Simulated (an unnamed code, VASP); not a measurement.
**TaTl in VASP and in the unnamed code**

```
CELL_PARAMETERS angstrom
5.78331 0.00000 0.00000
-2.89166 5.00849 0.00000
0.00000 0.00000 5.07632
ATOMIC_POSITIONS crystal
Ta 0.50000 0.00000 0.00000
Ta 0.50000 0.50000 0.00000
Ta 0.00000 0.50000 0.00000
Tl 0.00000 0.00000 0.00000
Tl 0.33333 0.66667 0.50000
Tl 0.66667 0.33333 0.50000
```

Alike in both runs: task relaxation of cell and atoms; functional PBE; k mesh 6 × 6 × 8; occupations gaussian, width 0.1 eV; no spin polarisation.

```csv
,VASP,unnamed code
version,VASP 6.6.1,unnamed code
potentials or method,"VASP PAW PBE potentials, release 64 (Ta_pv, Tl_d)","scalar-relativistic, plane waves, PAW"
plane-wave cutoff (eV),600,420
valence electrons in the cell,72,78
```

|  | VASP | unnamed code | unnamed code less VASP |
| --- | --- | --- | --- |
| gap on the k mesh at the Fermi level, each at its own relaxed structure (eV) | none | none | - |
| relaxed volume (Å³/atom) | 24.46 | 24.47 | +0.006 |
| relaxed length of the cell vector where the two differ most in proportion (Å) | 5.784 | 5.785 | +0.0009 |

A gap of «none» marks a metal or a gap that the smearing closes. VASP's potentials hold 72 valence electrons a cell and the unnamed code's 78, so a difference there can come from the potentials and not from the codes.

Neither program's run includes spin-orbit coupling.

Cost of the runs:

- unnamed code: 77 s of wall time on 1 thread of an Intel Xeon Platinum 8259CL (Skylake/Cascade Lake), started by `dft run input.yaml --threads 1 --pin off --max-ram 2560MiB --backend cpu --events-out ev --progress --plain --runs-dir out`.

Each run was timed once on a shared host, so it is rough. The unnamed code's time covers its whole relaxation, of 4 steps. The unnamed code was a development build.
